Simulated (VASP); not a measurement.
# CuO (C2/c) in VASP: further runs

Runs on CuO. Level: PBE+U. Tasks: single point.

Everything below comes from runs of VASP 6.6.1. Logs are shortened: lines on timing, memory, paths and dates and some standing lists are left out, and cuts for length are marked.

### 1 The cell of the first run

Symmetry: C2/c, No. 15, monoclinic system. The conventional cell has a = 4.649 Å, b = 3.438 Å, c = 5.187 Å, α = 90.00°, β = 98.64°, γ = 90.00°. Within 2.6 Å of Cu (site symmetry -1) lie 4 O at 1.95 to 1.97 Å. O (site symmetry 2) has 6 Cu at 1.95 to 2.80 Å and 6 O at 2.66 to 2.89 Å within 2.9 Å.

### 2 Single point, PBE+U, collinear spin

File INCAR:

```
SYSTEM = CuO
PREC = Accurate ; ENCUT = 520
EDIFF = 1E-6 ; ISMEAR = -1
SIGMA = 0.1 ; LREAL = .False.
LASPH = .True. ; NELM = 150
ALGO = Normal ; ISIF = 2
LWAVE = .False. ; LCHARG = .False.
ISPIN = 2 ; MAGMOM = 1 1 0 0
LORBIT = 11 ; LMAXMIX = 4
LDAU = .True. ; LDAUTYPE = 2
LDAUL = 2 -1 ; LDAUU = 4 0
LDAUJ = 0 0 ; LDAUPRINT = 1
GGA = PE ; NBANDS = 29
```

File KPOINTS:

```
Automatic mesh
0
Gamma
  7 7 4
  0 0 0
```

File POSCAR:

```
CuO
1.0
    2.3245000000     -1.7191000000      0.0000000000
    2.3245000000      1.7191000000      0.0000000000
   -0.7792200000      0.0000000000      5.1281400000
Cu O
2 2
Direct
    0.0000000000      0.5000000000      0.0000000000
    0.5000000000      0.0000000000      0.5000000000
    0.5830000000      0.4170000000      0.2500000000
    0.4170000000      0.5830000000      0.7500000000
```

Potentials or basis: VASP PAW PBE potentials, release 64 (Cu, O).

On the command line:

```console
> cat potpaw_PBE.64/Cu/POTCAR potpaw_PBE.64/O/POTCAR > POTCAR
> mpirun -np 1 vasp_std > vasp.out
```

OUTCAR:

```text
SYSTEM = CuO
   PREC = Accurate
   ENCUT = 520
   EDIFF = 1E-6
   ISMEAR = -1
   LREAL = .False.
   LASPH = .True.
   NELM = 150
   ISIF = 2
   ISPIN = 2
   LORBIT = 11
   GGA = PE

 ion  position               nearest neighbor table
   1  0.000  0.500  0.000-   3 1.95   4 1.95   3 1.97   4 1.97
   2  0.500  0.000  0.500-   3 1.95   4 1.95   4 1.97   3 1.97
   3  0.583  0.417  0.250-   1 1.95   2 1.95   2 1.97   1 1.97
   4  0.417  0.583  0.750-   1 1.95   2 1.95   1 1.97   2 1.97

  LATTYP: Found a base centered monoclinic cell.
 ALAT       =     4.6490000000
 B/A-ratio  =     0.7395568940
 C/A-ratio  =     1.1157245304
 COS(beta)  =    -0.1502254671

  Lattice vectors:

 A1 = (   2.3245000000,  -1.7191000000,   0.0000000000)
 A2 = (   2.3245000000,   1.7191000000,   0.0000000000)
 A3 = (  -0.7792200000,   0.0000000000,   5.1281400000)

Analysis of symmetry for initial positions (statically):
=====================================================================
 Subroutine PRICEL returns:
 Original cell was already a primitive cell.

 Routine SETGRP: Setting up the symmetry group for a
 base centered monoclinic supercell.

 Subroutine GETGRP returns: Found  4 space group operations
 (whereof  2 operations were pure point group operations)
 out of a pool of  4 trial point group operations.

The static configuration has the point symmetry S_2 .
 The point group associated with its full space group is C_2h.

Analysis of symmetry for dynamics (positions and initial velocities):
=====================================================================
 Subroutine PRICEL returns:
 Original cell was already a primitive cell.

 Routine SETGRP: Setting up the symmetry group for a
 base centered monoclinic supercell.

 Subroutine GETGRP returns: Found  4 space group operations
 (whereof  2 operations were pure point group operations)
 out of a pool of  4 trial point group operations.

The dynamic configuration has the point symmetry S_2 .
 The point group associated with its full space group is C_2h.

Analysis of structural, dynamic, and magnetic symmetry:
=====================================================================
 Subroutine PRICEL returns:
[... 215 lines left out ...]
  o =  0.9671  v =  0.0000  0.0000  0.0000  0.0000  0.0000 -0.1519  0.7852 -0.2843 -0.4305  0.3068      0.0000  0.0000  0.0000  0.0000  0.0000  0.0000  0.0000  0.0000  0.0000  0.0000
  o =  0.9722  v =  0.0052 -0.4921  0.3061  0.5484  0.6029  0.0000  0.0000  0.0000  0.0000  0.0000      0.0000  0.0000  0.0000  0.0000  0.0000  0.0000  0.0000  0.0000  0.0000  0.0000
  o =  0.9737  v = -0.1481  0.6168 -0.1198 -0.1911  0.7394  0.0000  0.0000  0.0000  0.0000  0.0000      0.0000  0.0000  0.0000  0.0000  0.0000  0.0000  0.0000  0.0000  0.0000  0.0000
  o =  0.9753  v =  0.0000  0.0000  0.0000  0.0000  0.0000 -0.4915  0.1948  0.8339 -0.1059 -0.1180      0.0000  0.0000  0.0000  0.0000  0.0000  0.0000  0.0000  0.0000  0.0000  0.0000
  o =  0.9789  v =  0.4836 -0.1866 -0.8322  0.1271  0.1505  0.0000  0.0000  0.0000  0.0000  0.0000      0.0000  0.0000  0.0000  0.0000  0.0000  0.0000  0.0000  0.0000  0.0000  0.0000
  o =  1.0232  v = -0.0917 -0.5646 -0.0006 -0.7810  0.2507  0.0000  0.0000  0.0000  0.0000  0.0000      0.0000  0.0000  0.0000  0.0000  0.0000  0.0000  0.0000  0.0000  0.0000  0.0000

 number of electron      33.9999993 magnetization       1.9530002

 Free energy of the ion-electron system (eV)
  ---------------------------------------------------
  ext. energy  EPLUGINS =         0.00000000
  ---------------------------------------------------
  free energy    TOTEN  =       -17.12964518 eV

  energy without entropy =      -17.11521282  energy(sigma->0) =      -17.12242900

 E-fermi :   5.2620     XC(G=0): -11.8019

 val. band max:        5.2467964596   @ k =  -0.4286   0.4286   0.0000
 cond. band min:       5.2644169008   @ k =   0.4286   0.4286   0.0000
 fundamental gap:      0.0176204412
 Fermi energy:         5.2619789744

 spin component 1

 k-point     1 :       0.0000    0.0000    0.0000
  band No.  band energies     occupation
      1     -14.2468      1.00000
      2     -12.9665      1.00000
      3      -2.9027      1.00000
      4      -1.7141      1.00000
      5      -1.3288      1.00000
      6       0.2774      1.00000
[... 1529 lines left out ...]
     28      23.9548      0.00000
     29      25.4372      0.00000

 [... further k-points ...]

------------------------ aborting loop because EDIFF is reached ----------------------------------------

  FORCE on cell =-STRESS in cart. coord.  units (eV):
  Direction    XX          YY          ZZ          XY          YZ          ZX
  --------------------------------------------------------------------------------------
  -------------------------------------------------------------------------------------
  Total        0.9960912      1.0246904      0.2036707      0.0000000      0.0000000     -0.1562744
  in kB       38.9393868     40.0573952      7.9619340      0.0000000      0.0000000     -6.1091094
  external PRESSURE =      28.9862386 kB  Pullay stress =       0.0000000 kB

 VOLUME and BASIS-vectors are now :
 -----------------------------------------------------------------------------
  energy-cutoff  :      520.00
  volume of cell :       40.98
      direct lattice vectors                 reciprocal lattice vectors
     2.324500000 -1.719100000  0.000000000     0.215100022 -0.290849863  0.032684412
     2.324500000  1.719100000  0.000000000     0.215100022  0.290849863  0.032684412
    -0.779220000  0.000000000  5.128140000     0.000000000  0.000000000  0.195002477

 POSITION                                       TOTAL-FORCE (eV/Angst)
 -----------------------------------------------------------------------------------
      1.16225      0.85955      0.00000         0.000000     -0.000000      0.000000
      0.77264     -0.85955      2.56407         0.000000      0.000000      0.000000
      2.12969     -0.28537      1.28204         0.000000      0.237732      0.000000
      1.74009      0.28537      3.84611        -0.000000     -0.237732      0.000000
 -----------------------------------------------------------------------------------
    total drift:                                0.000000     -0.000000     -0.000000

  FREE ENERGIE OF THE ION-ELECTRON SYSTEM (eV)
  ---------------------------------------------------
  free  energy   TOTEN  =       -17.1296451766 eV

  energy  without entropy=      -17.1152128153  energy(sigma->0) =      -17.12242900

 total charge

# of ion       s       p       d       tot
------------------------------------------
    1        0.373   0.382   9.144   9.900
    2        0.373   0.382   9.144   9.900
    3        1.558   3.432   0.000   4.989
    4        1.558   3.432   0.000   4.989
--------------------------------------------------
tot          3.863   7.627  18.288  29.778

 magnetization (x)

# of ion       s       p       d       tot
------------------------------------------
    1       -0.003   0.003   0.648   0.648
    2       -0.003   0.003   0.648   0.648
    3        0.019   0.271   0.000   0.290
    4        0.019   0.271   0.000   0.290
--------------------------------------------------
tot          0.031   0.548   1.297   1.876
```

It took 3.6 min on 1 thread of Intel Xeon 8259CL, shared host; peak memory 0.25 GiB.

What came out:

- Free energy: -17.1296 eV
- Pressure: 2.9 GPa
- Largest force: 0.238 eV/Å
- Net moment: 1.95 μB per cell
- Site moments: Cu +0.65; O +0.29 μB
- Valence electrons inside the program's atomic spheres: Cu 9.90; O 4.99

Forces on the atoms (eV/Å):
```
Cu   0.000  0.000  0.000
Cu   0.000  0.000  0.000
O    0.000  0.238  0.000
O    0.000 -0.238  0.000
```

Stress tensor (GPa, compression positive):
```
 3.89  0.00 -0.61
 0.00  4.01  0.00
-0.61  0.00  0.80
```

Eigenvalues of the final occupation matrices:
```
    site  spin  trace               eigenvalues
site 1 d     1   4.91  0.96 0.97 0.97 0.98 1.02
site 1 d     2   4.26  0.40 0.95 0.97 0.97 0.98
site 2 d     1   4.91  0.96 0.97 0.97 0.98 1.02
site 2 d     2   4.26  0.40 0.95 0.97 0.97 0.98
```

### 3 Single point, PBE+U, collinear spin

File INCAR:

```
PREC = Accurate
ENCUT = 520
EDIFF = 1E-7
ISMEAR = -1
SIGMA = 0.1
LREAL = F
LASPH = T
NELM = 150
ALGO = Normal
ISIF = 2
LWAVE = F
LCHARG = F
ISPIN = 2
MAGMOM = 0.2 0.2 0 0
LORBIT = 11
LMAXMIX = 4
LDAU = T
LDAUTYPE = 2
LDAUL = 2 -1
LDAUU = 4 0
LDAUJ = 0 0
LDAUPRINT = 1
GGA = PE
NBANDS = 29
```

File KPOINTS:

```
Automatic mesh
0
Gamma
  7 7 4
```

POSCAR is that of step 2.

Potentials or basis: VASP PAW PBE potentials, release 64 (Cu, O).

On the command line:

```console
> cat potpaw_PBE.64/Cu/POTCAR potpaw_PBE.64/O/POTCAR > POTCAR
> mpirun -np 1 vasp_std > vasp.out
```

Wall time 3.9 min (1 thread of Intel Xeon 8259CL, shared host); peak memory 0.25 GiB.

It converged, with:

```yaml
Free_energy: -16.8765 eV
Pressure: 1.6 GPa
Largest_force: 0.346 eV/Å
Band_gap_on_the_k_mesh: zero (filled and empty bands overlap)
Net_moment: 0.00 μB per cell
Valence_electrons_inside_the_program's_atomic_spheres: Cu 9.98; O 4.94
```

Forces in eV/Å, atoms in the order of the input:
```
Cu   0.000  0.000  0.000
Cu   0.000  0.000  0.000
O    0.000  0.346  0.000
O    0.000 -0.346  0.000
```

Stress tensor (GPa, compression positive):
```
 2.98  0.00 -1.46
 0.00  2.88  0.00
-1.46  0.00 -1.10
```

Levels at points of the mesh, in eV from the Fermi level:
Spin up:
```csv
k point,band 15,band 16,band 17,band 18,band 19,band 20
"(0.00, 0.00, 0.00)",-2.44,-2.36,0.23,0.96,1.87,6.53
"(0.00, 0.00, 0.50)",-1.73,-1.73,0.30,0.30,4.16,4.16
```
Spin down:
| k point | band 15 | band 16 | band 17 | band 18 | band 19 | band 20 |
| --- | --- | --- | --- | --- | --- | --- |
| (0.00, 0.00, 0.00) | -2.44 | -2.36 | 0.23 | 0.96 | 1.87 | 6.53 |
| (0.00, 0.00, 0.50) | -1.73 | -1.73 | 0.30 | 0.30 | 4.16 | 4.16 |

Eigenvalues of the final occupation matrices:
```tsv
site	spin	trace	eigenvalues
site 1 d	1	4.64	0.78 0.95 0.96 0.97 0.97
site 1 d	2	4.64	0.78 0.95 0.96 0.97 0.97
site 2 d	1	4.64	0.78 0.95 0.96 0.97 0.97
site 2 d	2	4.64	0.78 0.95 0.96 0.97 0.97
```

### 4 Single point, PBE+U, collinear spin

File INCAR:

```
PREC = Accurate
ENCUT = 520
EDIFF = 1E-6
ISMEAR = -1
SIGMA = 0.1
LREAL = False
LASPH = True
NELM = 150
ALGO = Normal
ISIF = 2
LWAVE = False
LCHARG = False
ISPIN = 2
MAGMOM = 1 -1 0 0
LORBIT = 11
LMAXMIX = 4
LDAU = True
LDAUTYPE = 2
LDAUL = 2 -1
LDAUU = 4 0
LDAUJ = 0 0
LDAUPRINT = 1
GGA = PE
NBANDS = 29
```

KPOINTS is that of step 3.

POSCAR is that of step 3.

On the command line:

```console
> cat potpaw_PBE.64/Cu/POTCAR potpaw_PBE.64/O/POTCAR > POTCAR
> mpirun -np 1 vasp_std > vasp.out
```

Wall time 2.7 min (1 thread of Intel Xeon 8259CL, shared host); peak memory 0.24 GiB.

It converged, with:

```
Free energy                                           : -17.2468 eV
Pressure                                              : 2.2 GPa
Largest force                                         : 0.224 eV/Å
Band gap on the k mesh                                : 0.56 eV (least direct gap 0.85 eV)
Net moment                                            : 0.00 μB per cell
Site moments                                          : Cu +0.57, -0.57; O +0.00 μB
Valence electrons inside the program's atomic spheres : Cu 9.91; O 4.98
```

Forces in eV/Å, atoms in the order of the input:
```
Cu   0.000  0.000  0.000
Cu   0.000  0.000  0.000
O    0.000  0.224  0.000
O    0.000 -0.224  0.000
```

Stress tensor (GPa, compression positive):
```
 3.34  0.00 -1.18
 0.00  3.06  0.00
-1.18  0.00  0.21
```

Levels at points of the mesh, in eV from the valence-band top:
Spin up:
```tsv
k point	band 15	band 16	band 17	band 18	band 19	band 20
(0.00, 0.00, 0.00)	-2.14	-1.96	0.00	1.83	2.00	6.71
(0.00, 0.00, 0.50)	-1.51	-1.45	-0.34	1.57	4.30	4.39
```
Spin down:
| k point | band 15 | band 16 | band 17 | band 18 | band 19 | band 20 |
| --- | --- | --- | --- | --- | --- | --- |
| (0.00, 0.00, 0.00) | -2.14 | -1.96 | 0.00 | 1.83 | 2.00 | 6.71 |
| (0.00, 0.00, 0.50) | -1.51 | -1.45 | -0.34 | 1.57 | 4.30 | 4.39 |

Eigenvalues of the final occupation matrices:
| site | spin | trace | eigenvalues |
| --- | --- | --- | --- |
| site 1 d | 1 | 4.88 | 0.95 0.97 0.97 0.98 1.01 |
| site 1 d | 2 | 4.30 | 0.42 0.95 0.97 0.97 0.98 |
| site 2 d | 1 | 4.30 | 0.42 0.95 0.97 0.97 0.98 |
| site 2 d | 2 | 4.88 | 0.95 0.97 0.97 0.98 1.01 |

Caveat: an odd mesh through Γ misses points on the zone boundary, where band edges can lie.

### 5 Single point, PBE+U, collinear spin

File INCAR:

```
SYSTEM = CuO
PREC     = Accurate       ! precision mode
ENCUT    = 520            ! plane-wave cutoff, eV
EDIFF    = 1E-6           ! SCF threshold, eV
ISMEAR   = -1             ! smearing method
SIGMA    = 0.1            ! smearing width, eV
LREAL    = .FALSE.        ! projectors in reciprocal space
LASPH    = .TRUE.         ! aspherical terms in the spheres
NELM     = 150            ! most SCF steps
ALGO     = Normal         ! electronic algorithm
ISIF     = 2              ! what is computed and relaxed
LWAVE    = .FALSE.        ! write WAVECAR
LCHARG   = .TRUE.         ! write CHGCAR
ISPIN    = 2              ! spin polarisation
MAGMOM   = 0.65 -0.65 0 0 ! initial moments
LORBIT   = 11             ! projections on sites
LMAXMIX  = 4              ! l up to which the mixer works
LDAU     = .TRUE.         ! DFT+U
LDAUTYPE = 2            
LDAUL    = 2 -1           ! shell
LDAUU    = 4 0            ! U, eV
LDAUJ    = 0 0          
LDAUPRINT= 1            
GGA      = PE             ! functional
LELF     = .TRUE.         ! ELF
LVHAR    = .TRUE.       
NBANDS   = 29             ! bands
```

File KPOINTS:

```
Automatic mesh
0
G
  7 7 4
  0 0 0
```

POSCAR is that of step 4.

On the command line:

```console
> cat potpaw_PBE.64/Cu/POTCAR potpaw_PBE.64/O/POTCAR > POTCAR
> mpirun -np 1 vasp_std > vasp.out
```

Wall time 3.1 min (1 thread of Intel Xeon 8259CL, shared host); peak memory 0.24 GiB.

The run converged. Its results:

```
Free energy                                           : -17.2468 eV
Pressure                                              : 2.2 GPa
Largest force                                         : 0.224 eV/Å
Band gap on the k mesh                                : 0.56 eV (least direct gap 0.85 eV)
Net moment                                            : 0.00 μB per cell
Site moments                                          : Cu +0.57, -0.57; O +0.00 μB
Valence electrons inside the program's atomic spheres : Cu 9.91; O 4.98
```

Forces on the atoms (eV/Å):
```
Cu   0.000  0.000  0.000
Cu   0.000  0.000  0.000
O    0.000  0.224  0.000
O    0.000 -0.224  0.000
```

Stress tensor (GPa, compression positive):
```
 3.35  0.00 -1.18
 0.00  3.07  0.00
-1.18  0.00  0.22
```

Levels at points of the mesh, in eV from the valence-band top:
Spin up:
```
           k point  band 15  band 16  band 17  band 18  band 19  band 20
(0.00, 0.00, 0.00)    -2.14    -1.96     0.00     1.83     2.00     6.71
(0.00, 0.00, 0.50)    -1.51    -1.45    -0.34     1.57     4.30     4.39
```
Spin down:
| k point | band 13 | band 14 | band 15 | band 16 | band 17 | band 18 | band 19 | band 20 | band 21 | band 22 |
| --- | --- | --- | --- | --- | --- | --- | --- | --- | --- | --- |
| (0.00, 0.00, 0.00) | -2.68 | -2.32 | -2.14 | -1.96 | 0.00 | 1.83 | 2.00 | 6.71 | 8.47 | 14.02 |
| (0.00, 0.00, 0.50) | -3.07 | -2.91 | -1.51 | -1.45 | -0.34 | 1.57 | 4.30 | 4.39 | 11.97 | 11.99 |

Eigenvalues of the final occupation matrices:
| site | spin | trace | eigenvalues |
| --- | --- | --- | --- |
| site 1 d | 1 | 4.88 | 0.95 0.97 0.97 0.98 1.01 |
| site 1 d | 2 | 4.30 | 0.42 0.95 0.97 0.97 0.98 |
| site 2 d | 1 | 4.30 | 0.42 0.95 0.97 0.97 0.98 |
| site 2 d | 2 | 4.88 | 0.95 0.97 0.97 0.98 1.01 |

Caveat: an odd mesh through Γ misses points on the zone boundary, where band edges can lie.

### 6 Single point, PBE+U, collinear spin

File INCAR:

```
SYSTEM = CuO
PREC = Accurate
ENCUT = 520
EDIFF = 1E-6
ISMEAR = -1
SIGMA = 0.1
LREAL = .False.
LASPH = .True.
NELM = 150
ALGO = Normal
ISIF = 2
LWAVE = .False.
LCHARG = .False.
ISPIN = 2
MAGMOM = 1 0 0 0
LORBIT = 11
LMAXMIX = 4
LDAU = .True.
LDAUTYPE = 2
LDAUL = 2 -1
LDAUU = 4 0
LDAUJ = 0 0
LDAUPRINT = 1
GGA = PE
NBANDS = 29
```

File KPOINTS:

```
regular mesh
0
Gamma
  7 7 4
  0 0 0
```

POSCAR is that of step 5.

Potentials or basis: VASP PAW PBE potentials, release 64 (Cu, O).

On the command line:

```console
> cat potpaw_PBE.64/Cu/POTCAR potpaw_PBE.64/O/POTCAR > POTCAR
> mpirun -np 1 vasp_std > vasp.out
```

Run time: 5.5 min. Hardware: 1 thread of Intel Xeon 8259CL, shared host; peak memory 0.3 GiB.

The run converged. Its results:

```yaml
Free_energy: -17.2468 eV
Pressure: 2.2 GPa
Largest_force: 0.224 eV/Å
Band_gap_on_the_k_mesh: 0.56 eV (least direct gap 0.85 eV)
Net_moment: 0.00 μB per cell
Site_moments: Cu +0.57, -0.57; O +0.00 μB
Valence_electrons_inside_the_program's_atomic_spheres: Cu 9.91; O 4.98
```

Forces in eV/Å, atoms in the order of the input:
```
Cu   0.000  0.000  0.000
Cu   0.000  0.000  0.000
O    0.000  0.224  0.000
O    0.000 -0.224  0.000
```

Stress tensor (GPa, compression positive):
```
 3.29  0.01 -1.18
 0.01  3.01  0.00
-1.18  0.00  0.16
```

Levels at points of the mesh, in eV from the valence-band top:
Spin up:
| k point | band 14 | band 15 | band 16 | band 17 | band 18 | band 19 | band 20 | band 21 |
| --- | --- | --- | --- | --- | --- | --- | --- | --- |
| (0.00, 0.00, 0.00) | -2.32 | -2.14 | -1.96 | 0.00 | 1.83 | 2.00 | 6.71 | 8.47 |
| (0.00, 0.00, 0.50) | -2.91 | -1.51 | -1.45 | -0.34 | 1.57 | 4.30 | 4.39 | 11.97 |
Spin down:
```tsv
k point	band 15	band 16	band 17	band 18	band 19	band 20
(0.00, 0.00, 0.00)	-2.14	-1.96	0.00	1.83	2.00	6.71
(0.00, 0.00, 0.50)	-1.51	-1.45	-0.34	1.57	4.30	4.39
```

Eigenvalues of the final occupation matrices:
```
    site  spin  trace               eigenvalues
site 1 d     1   4.88  0.95 0.97 0.97 0.98 1.01
site 1 d     2   4.30  0.42 0.95 0.97 0.97 0.98
site 2 d     1   4.30  0.42 0.95 0.97 0.97 0.98
site 2 d     2   4.88  0.95 0.97 0.97 0.98 1.01
```

Caveat: an odd mesh through Γ misses points on the zone boundary, where band edges can lie.
